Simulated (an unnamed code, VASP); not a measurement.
# Al2Cu in VASP and in the unnamed code

```
Al Cu
1.0
    -3.02615    3.02615    2.44128
     3.02615   -3.02615    2.44128
     3.02615    3.02615   -2.44128
Al Cu
4 2
Direct
  0.15872 0.65872 0.81744
  0.67950 0.86206 0.50000
  0.84128 0.34128 0.18256
  0.32050 0.13794 0.50000
  0.72770 0.72769 0.95539
  0.27230 0.27231 0.04461
```

Change from the starting cell: mode 4 frozen in at -0.135 Å and mode 5 at -0.135 Å (largest displacements).

Alike in both runs: task single point; functional PBE; k mesh 10 × 10 × 10; occupations gaussian, width 0.15 eV; no spin polarisation.

|  | VASP | unnamed code |
| --- | --- | --- |
| version | VASP 6.6.1 | unnamed code |
| potentials or method | VASP PAW PBE potentials, release 64 (Al, Cu) | scalar-relativistic, plane waves, PAW |
| plane-wave cutoff (eV) | 520 | 520 |
| valence electrons in the cell | 34 | 50 |

The unnamed code gave:

```
gap on the k mesh at the Fermi level (eV)                     : none
pressure (GPa)                                                : 0.7
traceless stress, the component that is largest in VASP (GPa) : 1.11
rms of the force components (eV/Å)                            : 0.294
```

Q: Estimate VASP's values.

A: gap on the k mesh at the Fermi level (eV): none; pressure (GPa): 0.9; traceless stress, the component that is largest in VASP (GPa): 1.11; rms of the force components (eV/Å): 0.292.

Atom by atom the forces differ by 0.004 eV/Å (rms over components). A gap of «none» marks a metal or a gap that the smearing closes. VASP's potentials hold 34 valence electrons a cell and the unnamed code's 50, so a difference there can come from the potentials and not from the codes. The unnamed code's warnings: structure snapped to symmetry.

Time and hardware:

|  | VASP | unnamed code |
| --- | --- | --- |
| wall time | not given | 12 s |
| run on | 1 core | 4 threads |
| processor | Intel Xeon 8259CL | AMD EPYC 7B13 (Zen 3) |
| launch command | `mpirun -np 1 vasp_std > vasp.out` | `dft run input.yaml --threads 4 --pin off --max-ram 8192MiB --backend cpu --events-out ev --progress --plain --runs-dir out` |

Each run was timed once on a shared host, so it is rough. A run may also have computed things that aren't shown. The unnamed code was a development build.
